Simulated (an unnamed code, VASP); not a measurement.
# MnS in VASP and in the unnamed code

Contents of POSCAR:

```
MnS
1.0
    0.0000000000      2.6045000000      2.6045000000
    2.6045000000      0.0000000000      2.6045000000
    2.6045000000      2.6045000000      0.0000000000
Mn S
1 1
Direct
    0.0000000000      0.0000000000      0.0000000000
    0.5000000000      0.5000000000      0.5000000000
```

File INCAR.step1:

```
PREC = Accurate
ENCUT = 750
ISMEAR = 1
SIGMA = 0.1
LREAL = False
LASPH = True
NELM = 200
ISPIN = 2
MAGMOM = 4 0
LMAXMIX = 4
LDAU = True
LDAUTYPE = 2
LDAUL = 2 -1
LDAUU = 6.2 0
LDAUJ = 0 0
NBANDS = 22
GGA = PE
ALGO = Normal
EDIFF = 1E-5
LWAVE = True
LCHARG = False
GGA_COMPAT = False
```

Contents of INCAR.step2:

```
PREC = Accurate
ENCUT = 750
EDIFF = 1E-6
ISMEAR = 1
SIGMA = 0.1
LREAL = False
LASPH = True
NELM = 200
ALGO = Normal
ISIF = 2
LWAVE = False
LCHARG = False
ISPIN = 2
MAGMOM = 4 0
LORBIT = 11
LMAXMIX = 4
LDAU = True
LDAUTYPE = 2
LDAUL = 2 -1
LDAUU = 6.2 0
LDAUJ = 0 0
LDAUPRINT = 1
METAGGA = R2SCAN
LMIXTAU = True
NBANDS = 22
ISTART = 1
GGA_COMPAT = False
```

KPOINTS

```
regular mesh
0
Gamma
  9 9 9
```

Contents of input.yaml:

```yaml
crystal:
  lattice:
    - [0.0, 2.6045, 2.6045]
    - [2.6045, 0.0, 2.6045]
    - [2.6045, 2.6045, 0.0]
  atoms:
    - { symbol: Mn, position: [0.0, 0.0, 0.0], spin: 4.0 }
    - { symbol: S, position: [0.5, 0.5, 0.5] }
hamiltonian:
  xc: r2scan
  pseudopotentials: { kind: paw }
  hubbard:
    sites: [{ species: Mn, l: d, u_eff: 6.2 }]
    projectors: all-electron-atomic
magnetization:
  spin_polarized: true
kpoints:
  mp_grid: { grid: [9, 9, 9] }
scf:
  occupations: { method: methfessel_paxton, width: 0.1 }
output:
  forces: true
  stress: true
  eigenvalues: true
  write_density: true
  write_potential: true
  elf: true
  volumetric_format: npy
```

Alike in both runs: functional r2SCAN; k mesh 9 × 9 × 9; occupations methfessel-paxton of order 1, width 0.1 eV; collinear spin; Hubbard terms Mn d U = 6.2 eV.

```csv
,VASP,unnamed code
version,VASP 6.6.1,unnamed code
potentials or method,"VASP PAW PBE potentials, release 64 (Mn_sv, S)",unnamed-code PAW
plane-wave cutoff (eV),750,500
valence electrons in the cell,21,21
task,single point,electrostatic potential
```

|  | VASP | unnamed code | unnamed code less VASP |
| --- | --- | --- | --- |
| gap on the k mesh at the Fermi level (eV) | 1.95 | 1.39 | -0.556 |
| least direct gap on the mesh (eV) | 3.94 | 3.62 | -0.323 |
| pressure (GPa) | 4.9 | 9.5 | +4.61 |
| net moment per atom (μB) | 2.50 | 2.50 | 0.000 |
| size of the moment on the site where the two differ most (μB) | 0.06 | 0.04 | -0.021 |

VASP's potentials were made for PBE, not for r2SCAN. Site moments also hang on the region over which each program counts them. The programs project onto different local orbitals, so the same U acts differently, and such runs can settle in different states.

Noted on the unnamed code's run: the magnetic or orbital state may not be the lowest; odd divisions of the mesh miss points on the zone boundary, where band edges often lie, so the gap on the mesh can be too wide.

Time and hardware:

|  | VASP | unnamed code |
| --- | --- | --- |
| wall time | not given | 12 s |
| run on | 1 core | 1 thread |
| processor | Intel Xeon Platinum 8488C (Sapphire Rapids) | Arm Neoverse V1 |
| launch command | `mpirun -np 1 vasp_std > vasp.out` | `dft run input.yaml --threads 1 --pin off --max-ram 2560MiB --backend cpu --events-out ev --progress --plain --runs-dir out` |

Each time is that of a single run on a host shared with other jobs, which can slow it. A run may also have computed things that aren't shown. The unnamed code was a development build. These times show the scale of the cost.
